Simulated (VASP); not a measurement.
Write the native input for VASP 6.6.1 that does the following.

* Task: relaxation of cell and atoms
* Functional: PBEsol
* Potentials or basis: VASP PAW PBE potentials, release 64 (Cu)
* Cutoff: 600 eV
* k mesh: 11 × 11 × 11
* Occupations: fermi-dirac, width 0.05 eV
* Spin: no spin polarisation
* Target pressure: 20 GPa
* Dipole correction: no
* Further INCAR settings: ALGO = Normal; EDIFF = 1e-06; IBRION = 2; EDIFFG = -0.01; NSW = 80; ISIF = 3

The structure of Cu lies in POSCAR:

```
Cu
1.0
    1.2184636900     -3.9763780104      0.0000000000
    1.2184636900      3.9763780104      0.0000000000
    0.0000000000      0.0000000000      2.4754955235
Cu
2
Direct
    0.8661333500      0.1338666500      0.7500000000
    0.1338666500      0.8661333500      0.2500000000
```

One way to write it, as run:

INCAR

```
ALGO = Normal
EDIFF = 1E-6
EDIFFG = -0.01
ENCUT = 600
GGA = PS
IBRION = 2
ISIF = 3
ISMEAR = -1
LASPH = True
LCHARG = False
LREAL = False
LWAVE = False
NELM = 80
NSW = 80
PREC = Accurate
PSTRESS = 200.0
SIGMA = 0.05
```

KPOINTS

```
k-points
0
Gamma
  11 11 11
```

Potentials or basis: VASP PAW PBE potentials, release 64 (Cu).

Command:

```console
$ cat potpaw_PBE.64/Cu/POTCAR > POTCAR
$ mpirun -np 1 vasp_std > vasp.out
```

Results of the run:

The relaxed volume is 10.74 Å³/atom and the relaxed cell is a = 4.005 Å, b = 4.005 Å, c = 2.396 Å, α = 90.00°, β = 90.00°, γ = 146.01°. The space group after relaxing (to 0.1 Å) is Cmcm (No. 63) and the energy change on relaxing (the run minimises the enthalpy) is +66.1 meV/atom. The ionic steps are 9 and the pressure after relaxing is 20.0 GPa. The band gap on the k mesh is zero (bands 11 and 12 overlap by 5.73 eV).

Caveat: the cell is relaxed towards a set pressure, so the run minimises the enthalpy, not the energy; the PAW data sets were made with another functional, which shifts forces and pressure a little.

Run time: 12 min on 1 thread of Intel Xeon 8259CL, on a shared host, peak memory 0.25 GiB.
